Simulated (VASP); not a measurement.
Wanted: the native input for a VASP 6.6.1 run.

```
Task                   : single point
Functional             : PBE
Potentials or basis    : VASP PAW PBE potentials, release 64 (S)
Cutoff                 : 500 eV
k mesh                 : 8 × 8 × 8
Occupations            : gaussian, width 0.1 eV
Spin                   : no spin polarisation
Dipole correction      : no
Further INCAR settings : ALGO = Normal; EDIFF = 1e-06; NBANDS = 9
```

The structure of S lies in POSCAR:

```
S
1.0
   -1.1871649158      1.1871649158      4.0925834173
    1.1871649158     -1.1871649158      4.0925834173
    1.1871649158      1.1871649158     -4.0925834173
S
1
Direct
    0.0000000000      0.0000000000      0.0000000000
```

These files were run (other wordings do the same):

INCAR

```
  PREC = Accurate
  ENCUT = 500
  EDIFF = 1E-6
  ISMEAR = 0
  SIGMA = 0.1
  LREAL = False
  LASPH = True
  NELM = 120
  ALGO = Normal
  ISIF = 2
  LWAVE = False
  LCHARG = True
  GGA = PE
  LELF = True
  LVHAR = True
  NBANDS = 9
  GGA_COMPAT = False
```

KPOINTS

```
Automatic mesh
0
Gamma
  8 8 8
```

Potentials or basis: VASP PAW PBE potentials, release 64 (S).

The run is started by

```console
$ cat potpaw_PBE.64/S/POTCAR > POTCAR
$ mpirun -np 1 vasp_std > vasp.out
```

Results of the run:

The pressure is -0.1 GPa. The band gap on the k mesh is zero (bands 3 and 4 overlap by 5.06 eV).

Run time: 26 s on 1 thread of Intel Xeon 8259CL, on a shared host, peak memory 0.16 GiB.
